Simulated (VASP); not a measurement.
A run of VASP 6.6.1:

INCAR

```
SYSTEM = Si2P
  PREC = Accurate
  ENCUT = 500
  EDIFF = 1E-7
  ISMEAR = 0
  SIGMA = 0.2
  LREAL = .FALSE.
  LASPH = .TRUE.
  NELM = 120
  ALGO = Normal
  ISIF = 3
  LWAVE = .FALSE.
  LCHARG = .FALSE.
  GGA = PE
  IBRION = 2
  NSW = 36
  EDIFFG = -0.08
  GGA_COMPAT = .FALSE.
  NELMIN = 4
```

File KPOINTS:

```
Automatic mesh
0
G
  8 8 2
  0 0 0
```

The input POSCAR:

```
Si2P
1.0
    2.5930256900      0.0000000000      0.0000000000
   -1.2965128500      2.2456261200      0.0000000000
    0.0000000000      0.0000000000     11.5329503400
Si P
2 1
Direct
    0.6666666700      0.3333333300      0.6052600100
    0.6666666700      0.3333333300      0.3947399900
    0.0000000000      0.0000000000      0.5000000000
```

Potentials or basis: VASP PAW PBE potentials, release 64 (Si, P).

The run is started by

```sh
$ cat potpaw_PBE.64/Si/POTCAR potpaw_PBE.64/P/POTCAR > POTCAR
$ mpirun -np 1 vasp_std > vasp.out
```

Hardware: 1 thread of Intel Xeon 8481C, on a shared host.

**Question.** How long does it take, and how much memory?

**Answer.** Wall time 100 s on 1 thread of Intel Xeon 8481C (shared host), peak memory 0.18 GiB. Counts: scf iterations 144, k points 20, ion steps 9.
